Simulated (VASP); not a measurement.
# Na3BiAu (Pm-3m) in VASP: notebook

Runs on Na3BiAu. Level: PBE. Tasks: relaxation of cell and atoms, single point.

Program: VASP 6.6.1. These are calculated values, not measurements. Logs are shortened: lines on timing, memory, paths and dates and some standing lists are left out, and cuts for length are marked.

## (1) The cell of the first run

Symmetry: Pm-3m, No. 221, cubic system. The conventional cell has a = 4.930 Å, b = 4.930 Å, c = 4.930 Å, α = 90.00°, β = 90.00°, γ = 90.00°. Na (site symmetry 4/mmm) has 2 Au at 2.47 Å within 3.3 Å. Within 4.6 Å of Bi (site symmetry m-3m) lie 12 Na at 3.49 Å and 8 Au at 4.27 Å. Within 3.3 Å of Au (site symmetry m-3m) lie 6 Na at 2.47 Å.

The cell was generated, and may not be a known phase.

## (2) Relaxation of cell and atoms, PBE

The input, INCAR:

```
PREC = Accurate
ENCUT = 500
EDIFF = 1E-7
ISMEAR = 0
SIGMA = 0.1
LREAL = F
LASPH = T
NELM = 120
ALGO = Normal
ISIF = 3
LWAVE = F
LCHARG = F
GGA = PE
IBRION = 2
NSW = 90
EDIFFG = -0.04
GGA_COMPAT = F
NELMIN = 4
```

The input, KPOINTS:

```
Automatic mesh
0
Gamma
  4 4 4
```

The input, POSCAR:

```
Na3BiAu
1.0
    4.9301436600      0.0000000000      0.0000000000
    0.0000000000      4.9301436600      0.0000000000
    0.0000000000      0.0000000000      4.9301436600
Na Bi Au
3 1 1
Direct
    0.5000000000      0.0000000000      0.0000000000
    0.0000000000      0.5000000000      0.0000000000
    0.0000000000      0.0000000000      0.5000000000
    0.5000000000      0.5000000000      0.5000000000
    0.0000000000      0.0000000000      0.0000000000
```

Potentials or basis: VASP PAW PBE potentials, release 64 (Na_pv, Bi_d, Au).

Started as:

```bash
$ cat potpaw_PBE.64/Na_pv/POTCAR potpaw_PBE.64/Bi_d/POTCAR potpaw_PBE.64/Au/POTCAR > POTCAR
$ mpirun -np 1 vasp_std > vasp.out
```

OUTCAR:

```text
PREC = Accurate
   ENCUT = 500
   EDIFF = 1E-7
   ISMEAR = 0
   LREAL = F
   LASPH = T
   NELM = 120
   ISIF = 3
   GGA = PE
   IBRION = 2
   NSW = 90
   EDIFFG = -0.04
   NELMIN = 4

 ion  position               nearest neighbor table
   1  0.500  0.000  0.000-   5 2.47   5 2.47
   2  0.000  0.500  0.000-   5 2.47   5 2.47
   3  0.000  0.000  0.500-   5 2.47   5 2.47
   4  0.500  0.500  0.500-
   5  0.000  0.000  0.000-   1 2.47   2 2.47   3 2.47   3 2.47   2 2.47   1 2.47

  LATTYP: Found a simple cubic cell.
 ALAT       =     4.9301436600

  Lattice vectors:

 A1 = (   4.9301436600,   0.0000000000,   0.0000000000)
 A2 = (   0.0000000000,   4.9301436600,   0.0000000000)
 A3 = (   0.0000000000,   0.0000000000,   4.9301436600)

Analysis of symmetry for initial positions (statically):
=====================================================================
 Subroutine PRICEL returns:
 Original cell was already a primitive cell.

 Routine SETGRP: Setting up the symmetry group for a
 simple cubic supercell.

 Subroutine GETGRP returns: Found 48 space group operations
 (whereof 48 operations were pure point group operations)
 out of a pool of 48 trial point group operations.

The static configuration has the point symmetry O_h .

Analysis of symmetry for dynamics (positions and initial velocities):
=====================================================================
 Subroutine PRICEL returns:
 Original cell was already a primitive cell.

 Routine SETGRP: Setting up the symmetry group for a
 simple cubic supercell.

 Subroutine GETGRP returns: Found 48 space group operations
 (whereof 48 operations were pure point group operations)
 out of a pool of 48 trial point group operations.

The dynamic configuration has the point symmetry O_h .

 Subroutine INISYM returns: Found 48 space group operations
 (whereof 48 operations are pure point group operations),
 and found     1 'primitive' translations

----------------------------------------------------------------------------------------

                                     Primitive cell

  volume of cell :     119.8336

  direct lattice vectors                    reciprocal lattice vectors
     4.930143660  0.000000000  0.000000000     0.202833846  0.000000000  0.000000000
     0.000000000  4.930143660  0.000000000     0.000000000  0.202833846  0.000000000
     0.000000000  0.000000000  4.930143660     0.000000000  0.000000000  0.202833846

  length of vectors
     4.930143660  4.930143660  4.930143660     0.202833846  0.202833846  0.202833846

  position of ions in fractional coordinates (direct lattice)
     0.500000000  0.000000000  0.000000000
     0.000000000  0.500000000  0.000000000
     0.000000000  0.000000000  0.500000000
     0.500000000  0.500000000  0.500000000
     0.000000000  0.000000000  0.000000000

  ion indices of the primitive-cell ions
   primitive index   ion index
                 1           1
                 2           2
                 3           3
                 4           4
                 5           5

----------------------------------------------------------------------------------------

 KPOINTS: Automatic mesh

Automatic generation of k-mesh.
 Grid dimensions read from file:
 generate k-points for:    4    4    4

 Generating k-lattice:

  Cartesian coordinates                     Fractional coordinates (reciprocal lattice)
     0.050708462  0.000000000  0.000000000     0.250000000  0.000000000  0.000000000
     0.000000000  0.050708462  0.000000000     0.000000000  0.250000000  0.000000000
     0.000000000  0.000000000  0.050708462     0.000000000  0.000000000  0.250000000

  Length of vectors
     0.050708462  0.050708462  0.050708462

  Shift w.r.t. Gamma in fractional coordinates (k-lattice)
     0.000000000  0.000000000  0.000000000

 Subroutine IBZKPT returns following result:
 ===========================================

 Found     10 irreducible k-points:

 Following reciprocal coordinates:
            Coordinates               Weight
  0.000000  0.000000  0.000000      1.000000
  0.250000  0.000000  0.000000      6.000000
  0.500000  0.000000  0.000000      3.000000
  0.250000  0.250000  0.000000     12.000000
  0.500000  0.250000  0.000000     12.000000
  0.500000  0.500000  0.000000      3.000000
  0.250000  0.250000  0.250000      8.000000
  0.500000  0.250000  0.250000     12.000000
  0.500000  0.500000  0.250000      6.000000
  0.500000  0.500000  0.500000      1.000000
   k-points           NKPTS =     10   k-points in BZ     NKDIM =     10   number of bands    NBANDS=     28
   number of dos      NEDOS =    301   number of ions     NIONS =      5
   total plane-waves  NPLWV =  46656
   dimension x,y,z NGX =    36 NGY =   36 NGZ =   36
   dimension x,y,z NGXF=    72 NGYF=   72 NGZF=   72
   ions per type =               3   1   1
   NGX,Y,Z   is equivalent  to a cutoff of  12.14, 12.14, 12.14 a.u.
   NGXF,Y,Z  is equivalent  to a cutoff of  24.28, 24.28, 24.28 a.u.
 SYSTEM =  unknown system
   PREC   = accura    normal or accurate (medium, high low for compatibility)
   ISTART =      0    job   : 0-new  1-cont  2-samecut
   ICHARG =      2    charge: 1-file 2-atom 10-const
   ISPIN  =      1    spin polarized calculation?
   LNONCOLLINEAR =      F non collinear calculations
   LSORBIT =      F    spin-orbit coupling
   LASPH  =      T    aspherical Exc in radial PAW
   ENCUT  =  500.0 eV  36.75 Ry    6.06 a.u.   8.99  8.99  8.99*2*pi/ulx,y,z
   NELM   =    120;   NELMIN=  4; NELMDL= -5     # of ELM steps
   EDIFF  = 0.1E-06   stopping-criterion for ELM
   LREAL  =      F    real-space projection
   EDIFFG = -.4E-01   stopping-criterion for IOM
   NSW    =     90    number of steps for IOM
   IBRION =      2    ionic relax: 0-MD 1-quasi-New 2-CG
   NFREE  =      1    steps in history (QN), initial steepest desc. (CG)
   ISIF   =      3    stress and relaxation
   ISYM   =      2    0-nonsym 1-usesym 2-fastsym
   POTIM  = 0.5000    time-step for ionic-motion
   TEBEG  =    0.0;   TEEND  =   0.0 temperature during run
   PSTRESS=    0.0 pullay stress
   NELECT =      47.0000    total number of electrons
   NUPDOWN=      -1.0000    fix difference up-down
   EMIN   =  10.00;   EMAX   =-10.00  energy-range for DOS
   EFERMI =   0.00;   METHOD = LEGACY
   ISMEAR =     0;   SIGMA  =   0.10  broadening in eV -4-tet -1-fermi 0-gaus
   EFERMI_NEDOS =   21; number of points for ismear=-14 and -15
   IALGO  =     38    algorithm
   IMIX   =      4    mixing-type and parameters
     AMIX     =   0.40;   BMIX     =  1.00
     AMIX_MAG =   1.60;   BMIX_MAG =  1.00
  volume/ion in A,a.u.               =      23.97       161.74
  Fermi-wavevector in a.u.,A,eV,Ry     =   1.198343  2.264540 19.538325  1.436026
  Thomas-Fermi vector in A             =   2.334235
   LORBIT       =      0    0 simple, 1 ext, 2 COOP (PROOUT), +10 PAW based schemes
   GGA     = PE    functional components
   LHFCALC =     F    Hartree Fock is set to
   AEXX    =    0.0000 exact exchange contribution
   IVDW    =     0    specifies the selected vdW correction
   LEPSILON=     F    determine dielectric tensor
   LRPA    =     F    only Hartree local field effects (RPA)
 conjugate gradient relaxation of ions
 non-spin polarized calculation
 Gauss-broadening in eV      SIGMA  =   0.10
  energy-cutoff  :      500.00
  volume of cell :      119.83
 maximum number of plane-waves:      3112
 NGX is ok and might be reduce to    36

--------------------------------------- Ionic step        1  -------------------------------------------

 number of electron      47.0000005 magnetization

 Free energy of the ion-electron system (eV)
  ---------------------------------------------------
  ext. energy  EPLUGINS =         0.00000000
  ---------------------------------------------------
  free energy    TOTEN  =       -10.24171960 eV

  energy without entropy =      -10.22045157  energy(sigma->0) =      -10.23108558

------------------------ aborting loop because EDIFF is reached ----------------------------------------

  FORCE on cell =-STRESS in cart. coord.  units (eV):
  Direction    XX          YY          ZZ          XY          YZ          ZX
  --------------------------------------------------------------------------------------
  -------------------------------------------------------------------------------------
  Total        8.3445008      8.3445008      8.3445008      0.0000000     -0.0000000      0.0000000
  in kB      111.5660924    111.5660924    111.5660924      0.0000000     -0.0000000      0.0000000
  external PRESSURE =     111.5660924 kB  Pullay stress =       0.0000000 kB

 VOLUME and BASIS-vectors are now :
 -----------------------------------------------------------------------------
  energy-cutoff  :      500.00
  volume of cell :      119.83
      direct lattice vectors                 reciprocal lattice vectors
     4.930143660  0.000000000  0.000000000     0.202833846  0.000000000  0.000000000
     0.000000000  4.930143660  0.000000000     0.000000000  0.202833846  0.000000000
     0.000000000  0.000000000  4.930143660     0.000000000  0.000000000  0.202833846
[... 79 lines left out ...]
 POSITION                                       TOTAL-FORCE (eV/Angst)
 -----------------------------------------------------------------------------------
      2.71332     -0.00000      0.00000        -0.000000      0.000000      0.000000
      0.00000      2.71332      0.00000        -0.000000      0.000000      0.000000
      0.00000     -0.00000      2.71332        -0.000000     -0.000000      0.000000
      2.71332      2.71332      2.71332         0.000000     -0.000000      0.000000
      0.00000      0.00000      0.00000        -0.000000      0.000000      0.000000
 -----------------------------------------------------------------------------------
    total drift:                                0.000000      0.000000      0.000000

  FREE ENERGIE OF THE ION-ELECTRON SYSTEM (eV)
  ---------------------------------------------------
  free  energy   TOTEN  =       -11.4003866614 eV

  energy  without entropy=      -11.3838182156  energy(sigma->0) =      -11.39210244

--------------------------------------- Ionic step        4  -------------------------------------------

 number of electron      47.0000187 magnetization

 Free energy of the ion-electron system (eV)
  ---------------------------------------------------
  ext. energy  EPLUGINS =         0.00000000
  ---------------------------------------------------
  free energy    TOTEN  =       -11.40696956 eV

  energy without entropy =      -11.39030338  energy(sigma->0) =      -11.39863647

 E-fermi :   1.6222     XC(G=0):  -7.7734

 val. band max:        1.5391760584   @ k =   0.2500   0.0000   0.0000
 cond. band min:       1.6720294375   @ k =   0.2500   0.2500   0.0000
 fundamental gap:      0.1328533791
 Fermi energy:         1.6222472817

 k-point     1 :       0.0000    0.0000    0.0000
  band No.  band energies     occupation
      1     -22.3745      2.00000
      2     -22.3745      2.00000
      3     -22.3745      2.00000
      4     -22.3507      2.00000
      5     -22.3507      2.00000
      6     -22.3507      2.00000
[... 20 lines left out ...]
     27       5.0925      0.00000
[... 300 lines left out ...]
 POSITION                                       TOTAL-FORCE (eV/Angst)
 -----------------------------------------------------------------------------------
      2.73510     -0.00000      0.00000        -0.000000      0.000000      0.000000
      0.00000      2.73510      0.00000        -0.000000      0.000000      0.000000
      0.00000     -0.00000      2.73510        -0.000000     -0.000000      0.000000
      2.73510      2.73510      2.73510         0.000000     -0.000000      0.000000
      0.00000      0.00000      0.00000        -0.000000      0.000000      0.000000
 -----------------------------------------------------------------------------------
    total drift:                                0.000000      0.000000      0.000000

  FREE ENERGIE OF THE ION-ELECTRON SYSTEM (eV)
  ---------------------------------------------------
  free  energy   TOTEN  =       -11.4069695623 eV

  energy  without entropy=      -11.3903033754  energy(sigma->0) =      -11.39863647

 reached required accuracy - stopping structural energy minimisation
```

Wall time 83 s (1 thread of Intel Xeon 8481C, shared host); peak memory 0.23 GiB.

What came out:

| Quantity | Value |
| --- | --- |
| Free energy | -11.4070 eV |
| Relaxed volume | 32.74 Å³/atom |
| Relaxed cell | a = 5.470 Å, b = 5.470 Å, c = 5.470 Å, α = 90.00°, β = 90.00°, γ = 90.00° |
| Space group after relaxing (to 0.1 Å) | Pm-3m (No. 221) |
| Energy gained by relaxing | 233.0 meV/atom |
| Ionic steps | 4 |
| Pressure after relaxing | 0.0 GPa |
| Band gap on the k mesh | zero (an odd number of electrons rules out a gap without spin polarisation) |

Step by step:
| step | energy change (eV) | largest force (eV/Å) | pressure (GPa) | volume (Å³) |
| --- | --- | --- | --- | --- |
| 1 | 0.0000 | 0.0000 | 11.16 | 119.83 |
| 2 | -1.0986 | 0.0000 | 1.77 | 151.17 |
| 3 | -1.1587 | 0.0000 | 0.51 | 159.81 |
| 4 | -1.1652 | 0.0000 | 0.04 | 163.69 |

Final structure:
```
Na Bi Au
1.0
     5.47020    0.00000    0.00000
     0.00000    5.47020    0.00000
     0.00000    0.00000    5.47020
Na Bi Au
3 1 1
Direct
  0.50000 0.00000 0.00000
  0.00000 0.50000 0.00000
  0.00000 0.00000 0.50000
  0.50000 0.50000 0.50000
  0.00000 0.00000 0.00000
```

Levels at points of the mesh, in eV from the Fermi level:
```tsv
k point	band 22	band 23	band 24	band 25	band 26	band 27
(0.00, 0.00, 0.00)	-0.27	-0.27	-0.27	3.34	3.34	3.47
(0.50, 0.00, 0.00)	-0.23	0.16	0.16	0.39	2.46	2.46
(0.50, 0.50, 0.00)	-1.50	-1.50	0.25	2.85	2.85	3.05
(0.50, 0.50, 0.50)	-0.73	-0.73	-0.73	0.85	0.85	0.85
```

Caveat: the volume moved by over 15 % at a fixed basis, so the end points are rough; spin-orbit coupling is left out, which moves the levels of the heavy elements.

## (3) Single point, PBE

This run uses another cell than the first one, of 32.88 Å³/atom.

The input, INCAR:

```
PREC     = Accurate       # precision mode
ENCUT    = 500            # plane-wave cutoff, eV
EDIFF    = 1E-6           # SCF threshold, eV
ISMEAR   = 0              # smearing method
SIGMA    = 0.1            # smearing width, eV
LREAL    = False          # projectors in reciprocal space
LASPH    = True           # aspherical terms in the spheres
NELM     = 120            # most SCF steps
ALGO     = Normal         # electronic algorithm
ISIF     = 2              # what is computed and relaxed
LWAVE    = False          # write WAVECAR
LCHARG   = True           # write CHGCAR
GGA      = PE             # functional
LELF     = True           # ELF
LVHAR    = True         
NBANDS   = 32             # bands
GGA_COMPAT= False
```

The input, KPOINTS:

```
regular mesh
0
Gamma
  4 4 4
```

Changes to POSCAR since step 2:

```diff
@@ -2,5 +2,5 @@
 1.0
-    4.9301436600      0.0000000000      0.0000000000
-    0.0000000000      4.9301436600      0.0000000000
-    0.0000000000      0.0000000000      4.9301436600
+    5.4779775720      0.0000000000      0.0000000000
+    0.0000000000      5.4779775720      0.0000000000
+    0.0000000000      0.0000000000      5.4779775720
 Na Bi Au
```

Potentials or basis: VASP PAW PBE potentials, release 64 (Na_pv, Bi_d, Au).

Started as:

```bash
$ cat potpaw_PBE.64/Na_pv/POTCAR potpaw_PBE.64/Bi_d/POTCAR potpaw_PBE.64/Au/POTCAR > POTCAR
$ mpirun -np 1 vasp_std > vasp.out
```

Run time: 51 s. Hardware: 1 thread of Intel Xeon 8481C, shared host; peak memory 0.27 GiB.

The run converged. Its results:

```
Free energy            : -11.4334 eV
Pressure               : 0.1 GPa
Band gap on the k mesh : zero (an odd number of electrons rules out a gap without spin polarisation)
```

Levels at points of the mesh, in eV from the Fermi level:
```tsv
k point	band 20	band 21	band 22	band 23	band 24	band 25	band 26	band 27	band 28	band 29
(0.00, 0.00, 0.00)	-3.50	-3.50	-0.27	-0.27	-0.27	3.34	3.34	3.45	3.46	3.46
(0.50, 0.00, 0.00)	-3.50	-3.42	-0.24	0.16	0.16	0.39	2.46	2.46	3.82	5.54
(0.50, 0.50, 0.00)	-3.51	-3.02	-1.50	-1.50	0.25	2.83	2.83	3.05	3.16	4.62
(0.50, 0.50, 0.50)	-3.53	-2.71	-0.73	-0.73	-0.73	0.85	0.85	0.85	6.78	6.78
```

Caveat: spin-orbit coupling is left out, which moves the levels of the heavy elements.

The gap in the log of VASP goes by the Fermi energy; the results here count the filled bands.